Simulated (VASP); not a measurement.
# Al2InSb3 (P3m1) in VASP: notebook

Al2InSb3 is run at these levels: PBE; tasks: single point.

Everything below comes from runs of VASP 6.6.1. Logs are shortened: lines on timing, memory, paths and dates and some standing lists are left out, and cuts for length are marked.

## Step 1: The cell of the first run

The structure is trigonal, space group P3m1 (No. 156). Conventional cell: a = 4.448 Å, b = 4.448 Å, c = 10.916 Å, α = 90.00°, β = 90.00°, γ = 120.00°. Al (site symmetry 3m) has 4 Sb at 2.66 to 2.70 Å within 3.5 Å. Al (site symmetry 3m) has 4 Sb at 2.68 to 2.70 Å within 3.5 Å. Within 3.7 Å of In (site symmetry 3m) lie 4 Sb at 2.78 to 2.83 Å. Sb (site symmetry 3m) has 3 Al at 2.70 Å and 1 In at 2.83 Å within 3.6 Å. Within 3.5 Å of Sb (site symmetry 3m) lie 1 Al at 2.66 Å and 3 In at 2.78 Å. Within 3.5 Å of Sb (site symmetry 3m) lie 4 Al at 2.68 to 2.70 Å.

## Step 2: Single point, PBE (31.17 Å³/atom)

The input, INCAR:

```
SYSTEM = Al2InSb3
PREC = Accurate ; ENCUT = 520
EDIFF = 1E-6 ; ISMEAR = 0
SIGMA = 0.02 ; LREAL = .False.
LASPH = .True. ; NELM = 100
ALGO = Normal ; ISIF = 2
LWAVE = .False. ; LCHARG = .False.
GGA = PE ; NBANDS = 26
```

The input, KPOINTS:

```
regular mesh
0
Gamma
  12 12 4
  0 0 0
```

The input, POSCAR:

```
Al2InSb3
1.0
    4.4477922522      0.0000000000      0.0000000000
   -2.2238961261      3.8519010812      0.0000000000
    0.0000000000      0.0000000000     10.9164975305
Al In Sb
2 1 3
Direct
    0.3333333333      0.6666666667      0.4107194624
    0.6666666667      0.3333333333      0.0881483221
    0.0000000000      0.0000000000      0.7521201210
    0.0000000000      0.0000000000      0.0113867501
    0.3333333333      0.6666666667      0.6542462488
    0.6666666667      0.3333333333      0.3333790955
```

Potentials or basis: VASP PAW PBE potentials, release 64 (Al, In_d, Sb).

The run is started by

```
> cat potpaw_PBE.64/Al/POTCAR potpaw_PBE.64/In_d/POTCAR potpaw_PBE.64/Sb/POTCAR > POTCAR
> mpirun -np 1 vasp_std > vasp.out
```

OUTCAR:

```text
SYSTEM = Al2InSb3
   PREC = Accurate
   ENCUT = 520
   EDIFF = 1E-6
   ISMEAR = 0
   LREAL = .False.
   LASPH = .True.
   NELM = 100
   ISIF = 2
   GGA = PE

 ion  position               nearest neighbor table
   1  0.333  0.667  0.411-   5 2.66   6 2.70   6 2.70   6 2.70
   2  0.667  0.333  0.088-   6 2.68   4 2.70   4 2.70   4 2.70
   3  0.000  0.000  0.752-   5 2.78   5 2.78   5 2.78   4 2.83
   4  0.000  0.000  0.011-   2 2.70   2 2.70   2 2.70   3 2.83
   5  0.333  0.667  0.654-   1 2.66   3 2.78   3 2.78   3 2.78
   6  0.667  0.333  0.333-   2 2.68   1 2.70   1 2.70   1 2.70

  LATTYP: Found a hexagonal cell.
 ALAT       =     4.4477922522
 C/A-ratio  =     2.4543631787

  Lattice vectors:

 A1 = (   4.4477922522,   0.0000000000,   0.0000000000)
 A2 = (  -2.2238961261,   3.8519010812,   0.0000000000)
 A3 = (   0.0000000000,   0.0000000000,  10.9164975305)

Analysis of symmetry for initial positions (statically):
=====================================================================
 Subroutine PRICEL returns:
 Original cell was already a primitive cell.

 Routine SETGRP: Setting up the symmetry group for a
 hexagonal supercell.

 Subroutine GETGRP returns: Found  6 space group operations
 (whereof  6 operations were pure point group operations)
 out of a pool of 24 trial point group operations.

The static configuration has the point symmetry C_3v.

Analysis of symmetry for dynamics (positions and initial velocities):
=====================================================================
 Subroutine PRICEL returns:
 Original cell was already a primitive cell.

 Routine SETGRP: Setting up the symmetry group for a
 hexagonal supercell.

 Subroutine GETGRP returns: Found  6 space group operations
 (whereof  6 operations were pure point group operations)
 out of a pool of 24 trial point group operations.

The dynamic configuration has the point symmetry C_3v.

 Subroutine INISYM returns: Found  6 space group operations
 (whereof  6 operations are pure point group operations),
 and found     1 'primitive' translations

----------------------------------------------------------------------------------------

                                     Primitive cell

  volume of cell :     187.0264

  direct lattice vectors                    reciprocal lattice vectors
     4.447792252  0.000000000  0.000000000     0.224830645  0.129806033  0.000000000
    -2.223896126  3.851901081  0.000000000     0.000000000  0.259612067  0.000000000
     0.000000000  0.000000000 10.916497530     0.000000000  0.000000000  0.091604473

  length of vectors
     4.447792252  4.447792252 10.916497530     0.259612067  0.259612067  0.091604473

  position of ions in fractional coordinates (direct lattice)
     0.333333333  0.666666667  0.410719462
     0.666666667  0.333333333  0.088148322
     0.000000000  0.000000000  0.752120121
     0.000000000  0.000000000  0.011386750
     0.333333333  0.666666667  0.654246249
     0.666666667  0.333333333  0.333379095

  ion indices of the primitive-cell ions
   primitive index   ion index
                 1           1
                 2           2
                 3           3
                 4           4
                 5           5
                 6           6

----------------------------------------------------------------------------------------

 KPOINTS: regular mesh

Automatic generation of k-mesh.
 Grid dimensions read from file:
 generate k-points for:   12   12    4

 Generating k-lattice:

  Cartesian coordinates                     Fractional coordinates (reciprocal lattice)
     0.018735887  0.010817169  0.000000000     0.083333333 -0.000000000  0.000000000
     0.000000000  0.021634339  0.000000000     0.000000000  0.083333333  0.000000000
     0.000000000  0.000000000  0.022901118     0.000000000  0.000000000  0.250000000

  Length of vectors
     0.021634339  0.021634339  0.022901118

  Shift w.r.t. Gamma in fractional coordinates (k-lattice)
     0.000000000  0.000000000  0.000000000

 Subroutine IBZKPT returns following result:
 ===========================================

 Found     69 irreducible k-points:

 Following reciprocal coordinates:
            Coordinates               Weight
  0.000000  0.000000  0.000000      1.000000
  0.083333  0.000000  0.000000      6.000000
  0.166667 -0.000000  0.000000      6.000000
  0.250000 -0.000000  0.000000      6.000000
  0.333333  0.000000  0.000000      6.000000
  0.416667  0.000000  0.000000      6.000000
[... 16 lines left out ...]
  0.166667 -0.000000  0.250000      6.000000
  0.000000  0.166667  0.250000      6.000000
 [... further k-points ...]
   k-points           NKPTS =     69   k-points in BZ     NKDIM =     69   number of bands    NBANDS=     26
   number of dos      NEDOS =    301   number of ions     NIONS =      6
   total plane-waves  NPLWV = 108864
   dimension x,y,z NGX =    36 NGY =   36 NGZ =   84
   dimension x,y,z NGXF=    72 NGYF=   72 NGZF=  168
   ions per type =               2   1   3
   NGX,Y,Z   is equivalent  to a cutoff of  13.46, 13.46, 12.79 a.u.
   NGXF,Y,Z  is equivalent  to a cutoff of  26.91, 26.91, 25.58 a.u.
 SYSTEM =  Al2InSb3
   PREC   = accura    normal or accurate (medium, high low for compatibility)
   ISTART =      0    job   : 0-new  1-cont  2-samecut
   ICHARG =      2    charge: 1-file 2-atom 10-const
   ISPIN  =      1    spin polarized calculation?
   LNONCOLLINEAR =      F non collinear calculations
   LSORBIT =      F    spin-orbit coupling
   LASPH  =      T    aspherical Exc in radial PAW
   ENCUT  =  520.0 eV  38.22 Ry    6.18 a.u.   8.27  8.27 20.30*2*pi/ulx,y,z
   NELM   =    100;   NELMIN=  2; NELMDL= -5     # of ELM steps
   EDIFF  = 0.1E-05   stopping-criterion for ELM
   LREAL  =      F    real-space projection
   EDIFFG = 0.1E-04   stopping-criterion for IOM
   NSW    =      0    number of steps for IOM
   IBRION =     -1    ionic relax: 0-MD 1-quasi-New 2-CG
   NFREE  =      0    steps in history (QN), initial steepest desc. (CG)
   ISIF   =      2    stress and relaxation
   ISYM   =      2    0-nonsym 1-usesym 2-fastsym
   POTIM  = 0.5000    time-step for ionic-motion
   TEBEG  =    0.0;   TEEND  =   0.0 temperature during run
   PSTRESS=    0.0 pullay stress
   NELECT =      34.0000    total number of electrons
   NUPDOWN=      -1.0000    fix difference up-down
   EMIN   =  10.00;   EMAX   =-10.00  energy-range for DOS
   EFERMI =   0.00;   METHOD = LEGACY
   ISMEAR =     0;   SIGMA  =   0.02  broadening in eV -4-tet -1-fermi 0-gaus
   EFERMI_NEDOS =   21; number of points for ismear=-14 and -15
   IALGO  =     38    algorithm
   IMIX   =      4    mixing-type and parameters
     AMIX     =   0.40;   BMIX     =  1.00
     AMIX_MAG =   1.60;   BMIX_MAG =  1.00
  volume/ion in A,a.u.               =      31.17       210.35
  Fermi-wavevector in a.u.,A,eV,Ry     =   0.927399  1.752531 11.701959  0.860070
  Thomas-Fermi vector in A             =   2.053465
   LORBIT       =      0    0 simple, 1 ext, 2 COOP (PROOUT), +10 PAW based schemes
   GGA     = PE    functional components
   LHFCALC =     F    Hartree Fock is set to
   AEXX    =    0.0000 exact exchange contribution
   IVDW    =     0    specifies the selected vdW correction
   LEPSILON=     F    determine dielectric tensor
   LRPA    =     F    only Hartree local field effects (RPA)
 non-spin polarized calculation
 Gauss-broadening in eV      SIGMA  =   0.02
  energy-cutoff  :      520.00
  volume of cell :      187.03
 maximum number of plane-waves:      5068
 NGX is ok and might be reduce to    36

 number of electron      34.0000005 magnetization

 Free energy of the ion-electron system (eV)
  ---------------------------------------------------
  ext. energy  EPLUGINS =         0.00000000
  ---------------------------------------------------
  free energy    TOTEN  =       -23.25827200 eV

  energy without entropy =      -23.25827200  energy(sigma->0) =      -23.25827200

 E-fermi :   5.0448     XC(G=0):  -8.5939

 val. band max:        4.9039685946   @ k =   0.0000   0.0000   0.0000
 cond. band min:       5.5414617078   @ k =   0.0000   0.0000   0.0000
 fundamental gap:      0.6374931132
 Fermi energy:         5.0448349493

 k-point     1 :       0.0000    0.0000    0.0000
  band No.  band energies     occupation
      1      -9.6078      2.00000
      2      -9.5857      2.00000
      3      -9.5857      2.00000
      4      -9.5061      2.00000
      5      -9.5061      2.00000
      6      -5.8805      2.00000
[... 18 lines left out ...]
     25       8.2721      0.00000
     26       8.8743      0.00000

 k-point     2 :       0.0833    0.0000    0.0000
  band No.  band energies     occupation
      1      -9.6100      2.00000
      2      -9.5854      2.00000
      3      -9.5838      2.00000
      4      -9.5071      2.00000
      5      -9.5059      2.00000
      6      -5.8249      2.00000
[... 18 lines left out ...]
     25       8.4185      0.00000
     26       8.7867      0.00000

 k-point     3 :       0.1667   -0.0000    0.0000
  band No.  band energies     occupation
      1      -9.6174      2.00000
      2      -9.5832      2.00000
      3      -9.5790      2.00000
      4      -9.5095      2.00000
      5      -9.5051      2.00000
      6      -5.6618      2.00000
[... 572 lines left out ...]
 k-point    23 :       0.1667   -0.0000    0.2500
  band No.  band energies     occupation
      1      -9.6174      2.00000
      2      -9.5832      2.00000
      3      -9.5790      2.00000
      4      -9.5095      2.00000
      5      -9.5051      2.00000
      6      -5.6038      2.00000
[... 18 lines left out ...]
     25       8.8110      0.00000
     26       9.0034      0.00000

 k-point    24 :       0.0000    0.1667    0.2500
  band No.  band energies     occupation
      1      -9.6174      2.00000
      2      -9.5832      2.00000
      3      -9.5790      2.00000
      4      -9.5095      2.00000
      5      -9.5051      2.00000
      6      -5.6009      2.00000
[... 18 lines left out ...]
     25       8.8613      0.00000
     26       9.0748      0.00000

 [... further k-points ...]

------------------------ aborting loop because EDIFF is reached ----------------------------------------

  FORCE on cell =-STRESS in cart. coord.  units (eV):
  Direction    XX          YY          ZZ          XY          YZ          ZX
  --------------------------------------------------------------------------------------
  -------------------------------------------------------------------------------------
  Total        1.8354932      1.8354932      1.8508777      0.0000000      0.0000000     -0.0000000
  in kB       15.7239055     15.7239055     15.8556983      0.0000000      0.0000000     -0.0000000
  external PRESSURE =      15.7678364 kB  Pullay stress =       0.0000000 kB

 VOLUME and BASIS-vectors are now :
 -----------------------------------------------------------------------------
  energy-cutoff  :      520.00
  volume of cell :      187.03
      direct lattice vectors                 reciprocal lattice vectors
     4.447792252  0.000000000  0.000000000     0.224830645  0.129806033  0.000000000
    -2.223896126  3.851901081  0.000000000     0.000000000  0.259612067  0.000000000
     0.000000000  0.000000000 10.916497530     0.000000000  0.000000000  0.091604473

 POSITION                                       TOTAL-FORCE (eV/Angst)
 -----------------------------------------------------------------------------------
     -0.00000      2.56793      4.48362        -0.000000     -0.000000     -0.003965
      2.22390      1.28397      0.96227         0.000000     -0.000000     -0.004134
      0.00000      0.00000      8.21052        -0.000000      0.000000     -0.003025
      0.00000      0.00000      0.12430         0.000000     -0.000000     -0.015092
     -0.00000      2.56793      7.14208         0.000000      0.000000      0.022775
      2.22390      1.28397      3.63933        -0.000000     -0.000000      0.003442
 -----------------------------------------------------------------------------------
    total drift:                               -0.000000      0.000000      0.000167

  FREE ENERGIE OF THE ION-ELECTRON SYSTEM (eV)
  ---------------------------------------------------
  free  energy   TOTEN  =       -23.2582719993 eV

  energy  without entropy=      -23.2582719993  energy(sigma->0) =      -23.25827200
```

Wall time 11 min (1 thread of Intel Xeon 8259CL, shared host); peak memory 0.54 GiB.

What came out:

```yaml
Free_energy: -23.2583 eV
Pressure: 1.6 GPa
Largest_force: 0.023 eV/Å
Band_gap_on_the_k_mesh: 0.64 eV
```

Forces in eV/Å, atoms in the order of the input:
```
Al   0.000  0.000 -0.004
Al   0.000  0.000 -0.004
In   0.000  0.000 -0.003
Sb   0.000  0.000 -0.015
Sb   0.000  0.000  0.023
Sb   0.000  0.000  0.003
```

Caveat: semilocal functionals underestimate gaps, and a narrow one can read as zero; spin-orbit coupling is left out, which moves the levels of the heavy elements. A k mesh can miss the band edges.

(Continued in part 2 of 3.)
